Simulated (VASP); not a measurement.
# Ba8Ti8O23 (a cell with a defect) in VASP: single point with PBE

Aim: the single point of Ba8Ti8O23 (a cell with a defect) with PBE.

Program: VASP 6.6.1. These are calculated values, not measurements. Logs are shortened: lines on timing, memory, paths and dates and some standing lists are left out, and cuts for length are marked.

## 1. The cell of the first run

The cell holds a defect, 39 atoms: a = 8.038 Å, b = 8.038 Å, c = 8.038 Å, α = 90.00°, β = 90.00°, γ = 90.00°.

## 2. Single point, PBE

File INCAR:

```
SYSTEM = Ba8Ti8O23
ALGO = Normal
EDIFF = 1E-7
ENCUT = 520
GGA = PE
ISIF = 2
ISMEAR = 0
KPAR = 2
LASPH = .True.
LCHARG = .True.
LREAL = Auto
LVHAR = .True.
LWAVE = .False.
NBANDS = 182
NCORE = 2
NELECT = 312.0
NELM = 80
PREC = Accurate
SIGMA = 0.02
```

File KPOINTS:

```
Automatic mesh
0
Gamma
  2 2 2
  0.5 0.5 0.5
```

File POSCAR:

```
Ba8Ti8O23
1.0
   -8.0384963557      0.0000000000      0.0000000000
    0.0000000000      8.0384963557      0.0000000000
    0.0000000000      0.0000000000     -8.0384963557
Ba Ti O
8 8 23
Direct
    0.2461879576      0.2521556160      0.2428400678
    0.2461875844      0.2521547452      0.7571601368
    0.2442148274      0.7485503176      0.2444552953
    0.2442149518      0.7485504420      0.7555447849
    0.7562160547      0.2468379548      0.2431152436
    0.7562158059      0.2468372084      0.7568849609
    0.7564364940      0.7523792675      0.2442389613
    0.7564362452      0.7523795163      0.7557618653
   -0.0095555184      0.5067763696      0.0000014928
   -0.0152134174      0.5034181545      0.5000015951
    0.0112698938      0.0060136869      0.0000004976
    0.0136378739      0.0129423459      0.5000001023
    0.4936950674      0.4880965079     -0.0000018660
    0.4998380073      0.5208043662      0.4999989827
    0.5082622196     -0.0076416033      0.0000029856
    0.5040467546     -0.0225380459      0.5000012219
    0.2818747313      0.4618856358      0.5000005999
    0.2613089447      0.5028681760      0.9999998313
    0.2486589421      0.0076296607      0.4999991071
    0.2427365659     -0.0013762524      0.9999998313
    0.7515375678      0.4849006366      0.5000004755
    0.7596504035      0.5016894729      1.0000000802
    0.7317124671      0.0082871220      0.4999991071
    0.7405933568      0.0008227907      0.9999999558
    0.5011514370      0.2581415613      0.9999999558
    0.4937558997      0.7494875575      0.5000001023
    0.5002712973      0.7618760685      1.0000002046
    0.9985287851      0.2408102106      0.4999996047
    0.9999187217      0.2435521413      0.9999998313
    1.0034502279      0.7343893359      0.4999997291
    1.0002310935      0.7442467764      0.9999998313
    0.5114620718      0.4970893589      0.2551001965
    0.5114620718      0.4970894833      0.7449017497
    0.4933828199      0.0130763261      0.2585157607
    0.4933825711      0.0130768237      0.7414808362
    1.0050588621      0.4953575674      0.2516648525
    1.0050588621      0.4953574430      0.7483333616
    0.9971940827     -0.0048206777      0.2513422798
    0.9971940827     -0.0048206777      0.7486564320
```

Potentials or basis: VASP PAW PBE potentials, release 64 (Ba_sv, Ti_sv, O).

Run with:

```bash
$ cat potpaw_PBE.64/Ba_sv/POTCAR potpaw_PBE.64/Ti_sv/POTCAR potpaw_PBE.64/O/POTCAR > POTCAR
$ mpirun -np 4 vasp_std > vasp.out
```

OUTCAR:

```text
SYSTEM = Ba8Ti8O23
   EDIFF = 1E-7
   ENCUT = 520
   GGA = PE
   ISIF = 2
   ISMEAR = 0
   LASPH = .True.
   LREAL = Auto
   NELECT = 312.0
   NELM = 80
   PREC = Accurate

 ion  position               nearest neighbor table
   1  0.246  0.252  0.243-  17 2.68  36 2.75  34 2.77  29 2.78  18 2.81  20 2.82  25 2.83  19 2.85
                            28 2.87  38 2.88  32 2.90  11 3.36  13 3.37  12 3.39   9 3.50  15 3.55
   2  0.246  0.252  0.757-  17 2.68  37 2.75  35 2.77  29 2.78  18 2.81  20 2.82  25 2.83  19 2.85
                            28 2.87  39 2.88  33 2.90  11 3.36  13 3.37  12 3.39   9 3.50  15 3.55
   3  0.244  0.749  0.244-  31 2.78  18 2.79  36 2.80  38 2.81  20 2.81  30 2.82  27 2.85  26 2.87
                            34 2.92  19 2.93  32 2.95  17 3.10  11 3.41  14 3.43   9 3.44  16 3.46
   4  0.244  0.749  0.756-  31 2.78  18 2.79  37 2.80  39 2.81  20 2.81  30 2.82  27 2.85  26 2.87
                            35 2.92  19 2.93  33 2.95  17 3.10  11 3.41  14 3.43   9 3.44  16 3.46
   5  0.756  0.247  0.243-  29 2.77  24 2.78  38 2.80  32 2.82  21 2.82  23 2.82  36 2.83  34 2.83
                            22 2.83  25 2.83  28 2.84   9 3.42  11 3.43  10 3.45  15 3.46  13 3.47
   6  0.756  0.247  0.757-  29 2.77  24 2.78  39 2.80  33 2.82  21 2.82  23 2.82  37 2.83  35 2.83
                            22 2.83  25 2.83  28 2.84   9 3.42  11 3.43  10 3.45  15 3.46  13 3.47
   7  0.756  0.752  0.244-  38 2.75  31 2.77  24 2.80  22 2.81  32 2.85  27 2.85  30 2.86  36 2.88
                            23 2.92  26 2.95  21 2.98  34 2.98   9 3.36  15 3.40  10 3.41  16 3.41
   8  0.756  0.752  0.756-  39 2.75  31 2.77  24 2.80  22 2.81  33 2.85  27 2.85  30 2.86  37 2.88
                            23 2.92  26 2.95  21 2.98  35 2.98   9 3.36  15 3.40  10 3.41  16 3.41
   9  0.990  0.507  0.000-  22 1.86  31 1.91  36 2.03  37 2.03  29 2.12  18 2.18   7 3.36   8 3.36
                             5 3.42   6 3.42   3 3.44   4 3.44   1 3.50   2 3.50
  10  0.985  0.503  0.500-  30 1.86  21 1.88  37 2.00  36 2.00  28 2.11  17 2.41   8 3.41   7 3.41
                             6 3.45   5 3.45   4 3.53   3 3.53   2 3.57   1 3.57
  11  0.011  0.006  0.000-  20 1.86  29 1.91  38 2.03  39 2.03  31 2.11  24 2.18   2 3.36   1 3.36
                             3 3.41   4 3.41   5 3.43   6 3.43   7 3.49   8 3.49
  12  0.014  0.013  0.500-  28 1.84  19 1.89  39 2.01  38 2.01  30 2.24  23 2.27   2 3.39   1 3.39
                             6 3.48   5 3.48   4 3.49   3 3.49   7 3.59   8 3.59
  13  0.494  0.488  1.000-  25 1.85  18 1.87  33 2.06  32 2.06  22 2.14  27 2.20   2 3.37   1 3.37
                             6 3.47   5 3.47   4 3.50   3 3.50   8 3.58   7 3.58
  14  0.500  0.521  0.500-  17 1.81  26 1.84  32 1.98  33 1.98  21 2.04   3 3.43   4 3.43   7 3.46
                             8 3.46   1 3.62   2 3.62   5 3.66   6 3.66
  15  0.508  0.992  0.000-  27 1.85  24 1.87  34 2.09  35 2.09  20 2.14  25 2.14   7 3.40   8 3.40
                             5 3.46   6 3.46   3 3.49   4 3.49   1 3.55   2 3.55
  16  0.504  0.977  0.500-  26 1.83  23 1.85  35 1.96  34 1.96  19 2.07   8 3.41   7 3.41   4 3.46
                             3 3.46   6 3.61   5 3.61   2 3.67   1 3.67
  17  0.282  0.462  0.500-  14 1.81  10 2.41   2 2.68   1 2.68   4 3.10   3 3.10
  18  0.261  0.503  1.000-  13 1.87   9 2.18   4 2.79   3 2.79   1 2.81   2 2.81
  19  0.249  0.008  0.500-  12 1.89  16 2.07   1 2.85   2 2.85   3 2.93   4 2.93
  20  0.243  0.999  1.000-  11 1.86  15 2.14   4 2.81   3 2.81   2 2.82   1 2.82
  21  0.752  0.485  0.500-  10 1.88  14 2.04   6 2.82   5 2.82   7 2.98   8 2.98
  22  0.760  0.502  0.000-   9 1.86  13 2.14   8 2.81   7 2.81   5 2.83   6 2.83
[... 15 lines left out ...]
  38  0.997  0.995  0.251-  12 2.01  11 2.03   7 2.75   5 2.80   3 2.81   1 2.88
  39  0.997  0.995  0.749-  12 2.01  11 2.03   8 2.75   6 2.80   4 2.81   2 2.88

  LATTYP: Found a simple cubic cell.
 ALAT       =     8.0384963557

  Lattice vectors:

 A1 = (  -8.0384963557,   0.0000000000,   0.0000000000)
 A2 = (   0.0000000000,   8.0384963557,   0.0000000000)
 A3 = (   0.0000000000,   0.0000000000,  -8.0384963557)

Analysis of symmetry for initial positions (statically):
=====================================================================
 Subroutine PRICEL returns:
 Original cell was already a primitive cell.

 Routine SETGRP: Setting up the symmetry group for a
 simple cubic supercell.

 Subroutine GETGRP returns: Found  2 space group operations
 (whereof  2 operations were pure point group operations)
 out of a pool of 48 trial point group operations.

The static configuration has the point symmetry C_1h.

Analysis of symmetry for dynamics (positions and initial velocities):
=====================================================================
 Subroutine PRICEL returns:
 Original cell was already a primitive cell.

 Routine SETGRP: Setting up the symmetry group for a
 simple cubic supercell.

 Subroutine GETGRP returns: Found  2 space group operations
 (whereof  2 operations were pure point group operations)
[... 124 lines left out ...]
     0.500000000  0.500000000  0.500000000

 Subroutine IBZKPT returns following result:
 ===========================================

 Found      2 irreducible k-points:

 Following reciprocal coordinates:
            Coordinates               Weight
  0.250000  0.250000  0.250000      4.000000
 -0.250000  0.250000  0.250000      4.000000
   k-points           NKPTS =      2   k-points in BZ     NKDIM =      2   number of bands    NBANDS=    182
   number of dos      NEDOS =    301   number of ions     NIONS =     39
   total plane-waves  NPLWV = 216000
   dimension x,y,z NGX =    60 NGY =   60 NGZ =   60
   dimension x,y,z NGXF=   120 NGYF=  120 NGZF=  120
   ions per type =               8   8  23
   NGX,Y,Z   is equivalent  to a cutoff of  12.41, 12.41, 12.41 a.u.
   NGXF,Y,Z  is equivalent  to a cutoff of  24.82, 24.82, 24.82 a.u.
 SYSTEM =  Ba8Ti8O23
   PREC   = accura    normal or accurate (medium, high low for compatibility)
   ISTART =      0    job   : 0-new  1-cont  2-samecut
   ICHARG =      2    charge: 1-file 2-atom 10-const
   ISPIN  =      1    spin polarized calculation?
   LNONCOLLINEAR =      F non collinear calculations
   LSORBIT =      F    spin-orbit coupling
   LASPH  =      T    aspherical Exc in radial PAW
   ENCUT  =  520.0 eV  38.22 Ry    6.18 a.u.  14.95 14.95 14.95*2*pi/ulx,y,z
   NELM   =     80;   NELMIN=  2; NELMDL= -5     # of ELM steps
   EDIFF  = 0.1E-06   stopping-criterion for ELM
   LREAL  =      T    real-space projection
   EDIFFG = 0.1E-05   stopping-criterion for IOM
   NSW    =      0    number of steps for IOM
   IBRION =     -1    ionic relax: 0-MD 1-quasi-New 2-CG
   NFREE  =      0    steps in history (QN), initial steepest desc. (CG)
   ISIF   =      2    stress and relaxation
   ISYM   =      2    0-nonsym 1-usesym 2-fastsym
   POTIM  = 0.5000    time-step for ionic-motion
   TEBEG  =    0.0;   TEEND  =   0.0 temperature during run
   PSTRESS=    0.0 pullay stress
   NELECT =     312.0000    total number of electrons
   NUPDOWN=      -1.0000    fix difference up-down
   EMIN   =  10.00;   EMAX   =-10.00  energy-range for DOS
   EFERMI =   0.00;   METHOD = LEGACY
   ISMEAR =     0;   SIGMA  =   0.02  broadening in eV -4-tet -1-fermi 0-gaus
   EFERMI_NEDOS =   21; number of points for ismear=-14 and -15
   IALGO  =     38    algorithm
   IMIX   =      4    mixing-type and parameters
     AMIX     =   0.40;   BMIX     =  1.00
     AMIX_MAG =   1.60;   BMIX_MAG =  1.00
  volume/ion in A,a.u.               =      13.32        89.88
  Fermi-wavevector in a.u.,A,eV,Ry     =   1.381290  2.610260 25.959401  1.907962
  Thomas-Fermi vector in A             =   2.506088
   LORBIT       =      0    0 simple, 1 ext, 2 COOP (PROOUT), +10 PAW based schemes
   GGA     = PE    functional components
   LHFCALC =     F    Hartree Fock is set to
   AEXX    =    0.0000 exact exchange contribution
   IVDW    =     0    specifies the selected vdW correction
   LEPSILON=     F    determine dielectric tensor
   LRPA    =     F    only Hartree local field effects (RPA)
 non-spin polarized calculation
 Gauss-broadening in eV      SIGMA  =   0.02
  energy-cutoff  :      520.00
  volume of cell :      519.43
 maximum number of plane-waves:     14006
   NGX = 29   NGY = 29   NGZ = 29

 number of electron     311.9999952 magnetization

 Free energy of the ion-electron system (eV)
  ---------------------------------------------------
  ext. energy  EPLUGINS =         0.00000000
  ---------------------------------------------------
  free energy    TOTEN  =      -321.51270702 eV

  energy without entropy =     -321.51270702  energy(sigma->0) =     -321.51270702

 E-fermi :   3.7151     XC(G=0): -11.0080

 val. band max:        3.4671485248   @ k =   0.2500   0.2500   0.2500
 cond. band min:       6.0038271188   @ k =   0.2500   0.2500   0.2500
 fundamental gap:      2.5366785940
 Fermi energy:         3.7150900058

 k-point     1 :       0.2500    0.2500    0.2500
  band No.  band energies     occupation
      1     -52.9392      2.00000
      2     -52.8807      2.00000
      3     -52.8717      2.00000
      4     -52.8625      2.00000
      5     -52.8369      2.00000
      6     -52.8240      2.00000
[... 160 lines left out ...]
    167       7.0359      0.00000
    168       7.0906      0.00000

 k-point     2 :      -0.2500    0.2500    0.2500
  band No.  band energies     occupation
      1     -52.9392      2.00000
      2     -52.8807      2.00000
      3     -52.8717      2.00000
      4     -52.8625      2.00000
      5     -52.8369      2.00000
      6     -52.8240      2.00000
[... 160 lines left out ...]
    167       7.0437      0.00000
    168       7.1099      0.00000
 [bands above 168 left out]

------------------------ aborting loop because EDIFF is reached ----------------------------------------

  FORCE on cell =-STRESS in cart. coord.  units (eV):
  Direction    XX          YY          ZZ          XY          YZ          ZX
  --------------------------------------------------------------------------------------
  -------------------------------------------------------------------------------------
  Total        1.1123712      3.9444045     -9.3419711      0.0850995      0.0000000      0.0000000
  in kB        3.4311195     12.1665535    -28.8153993      0.2624901      0.0000000      0.0000000
  external PRESSURE =      -4.4059087 kB  Pullay stress =       0.0000000 kB

 VOLUME and BASIS-vectors are now :
 -----------------------------------------------------------------------------
  energy-cutoff  :      520.00
  volume of cell :      519.43
      direct lattice vectors                 reciprocal lattice vectors
    -8.038496356  0.000000000  0.000000000    -0.124401375  0.000000000  0.000000000
     0.000000000  8.038496356  0.000000000     0.000000000  0.124401375  0.000000000
     0.000000000  0.000000000 -8.038496356     0.000000000  0.000000000 -0.124401375

 POSITION                                       TOTAL-FORCE (eV/Angst)
 -----------------------------------------------------------------------------------
     -1.97898      2.02695     -1.95207        -0.025572     -0.022688     -0.036872
     -1.97898      2.02695     -6.08643        -0.025572     -0.022688      0.036872
     -1.96312      6.01722     -1.96505        -0.063108     -0.017491     -0.057150
     -1.96312      6.01722     -6.07344        -0.063108     -0.017491      0.057150
     -6.07884      1.98421     -1.95428         0.019752      0.008392     -0.048689
     -6.07884      1.98420     -6.08422         0.019752      0.008392      0.048689
[... 31 lines left out ...]
     -8.01594      7.99975     -2.02041        -0.038995      0.009349      0.002183
     -8.01594      7.99975     -6.01807        -0.038995      0.009349     -0.002183
 -----------------------------------------------------------------------------------
    total drift:                                0.021575      0.013388      0.030920

  FREE ENERGIE OF THE ION-ELECTRON SYSTEM (eV)
  ---------------------------------------------------
  free  energy   TOTEN  =      -321.5127070247 eV

  energy  without entropy=     -321.5127070247  energy(sigma->0) =     -321.51270702
```

It took 3.7 min on 4 MPI ranks of Oxide Virtual Turin-like, shared host; peak memory 0.36 GiB.

What came out:

```
Free energy   : -321.5127 eV
Largest force : 0.475 eV/Å
```

Forces in eV/Å, atoms in the order of the input:
```
Ba  -0.026 -0.023 -0.037
Ba  -0.026 -0.023  0.037
Ba  -0.063 -0.017 -0.057
Ba  -0.063 -0.017  0.057
Ba   0.020  0.008 -0.049
Ba   0.020  0.008  0.049
Ba   0.045 -0.027 -0.061
Ba   0.045 -0.027  0.061
Ti  -0.090 -0.027  0.000
Ti  -0.131 -0.066  0.000
Ti   0.064 -0.052  0.000
Ti   0.091 -0.107  0.000
Ti  -0.079  0.068  0.000
Ti  -0.026 -0.027  0.000
Ti   0.064  0.054  0.000
Ti   0.048  0.051  0.000
O    0.307  0.363  0.000
O    0.062 -0.022  0.000
O   -0.088  0.006  0.000
O   -0.077 -0.007  0.000
O    0.060  0.033  0.000
O    0.093 -0.016  0.000
O   -0.090  0.001  0.000
O   -0.086 -0.015  0.000
O   -0.002 -0.090  0.000
O   -0.076 -0.012  0.000
O   -0.002 -0.105  0.000
O   -0.011  0.079  0.000
O   -0.020  0.036  0.000
O    0.013  0.100  0.000
O   -0.009  0.032  0.000
O    0.050 -0.078 -0.032
O    0.050 -0.078  0.032
O   -0.028 -0.027  0.005
O   -0.028 -0.027 -0.005
O    0.034  0.015  0.018
O    0.034  0.015 -0.018
O   -0.039  0.009  0.002
O   -0.039  0.009 -0.002
```

Caveat: the cell carries a net charge on a neutralising background, which shifts energy and pressure; the cell is charged against a uniform background, so pressure and absolute levels hang on convention; spin-orbit coupling is left out, which moves the levels of the heavy elements.
